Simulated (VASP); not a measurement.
A run of VASP 6.6.1:

POSCAR

```
GaSb
1.0
    0.0000000000      3.1091564555      3.1091564555
    3.1091564555      0.0000000000      3.1091564555
    3.1091564555      3.1091564555      0.0000000000
Ga Sb
1 1
Direct
    0.0000000000      0.0000000000      0.0000000000
    0.2500000000      0.2500000000      0.2500000000
```

Contents of INCAR.step1:

```
SYSTEM = GaSb
PREC = Accurate
ENCUT = 550
ISMEAR = 0
SIGMA = 0.01
LREAL = .False.
LASPH = .True.
NELM = 120
NBANDS = 16
GGA = PE
ALGO = Normal
EDIFF = 1E-5
LWAVE = .True.
LCHARG = .False.
GGA_COMPAT = .False.
```

File INCAR.step2:

```
SYSTEM = GaSb
PREC = Accurate
ENCUT = 550
EDIFF = 1E-6
ISMEAR = 0
SIGMA = 0.01
LREAL = .False.
LASPH = .True.
NELM = 120
ALGO = Normal
ISIF = 2
LWAVE = .False.
LCHARG = .False.
METAGGA = R2SCAN
LMIXTAU = .True.
NBANDS = 16
ISTART = 1
GGA_COMPAT = .False.
```

The input KPOINTS:

```
regular mesh
0
Gamma
  6 6 6
  0 0 0
```

Potentials or basis: VASP PAW PBE potentials, release 64 (Ga_d, Sb).

The run is started by

```sh
$ cat potpaw_PBE.64/Ga_d/POTCAR potpaw_PBE.64/Sb/POTCAR > POTCAR
$ cp INCAR.step1 INCAR
$ mpirun -np 1 vasp_std > vasp.out
$ cp INCAR.step2 INCAR
$ mpirun -np 1 vasp_std > vasp.out
```

Hardware: 1 thread of Intel Xeon 8481C (shared host).

Question: Estimate the wall time of this run.

Answer: Run time: 64 s on 1 thread of Intel Xeon 8481C, with other jobs on the host, peak memory 0.22 GiB. Counts: k points 16.
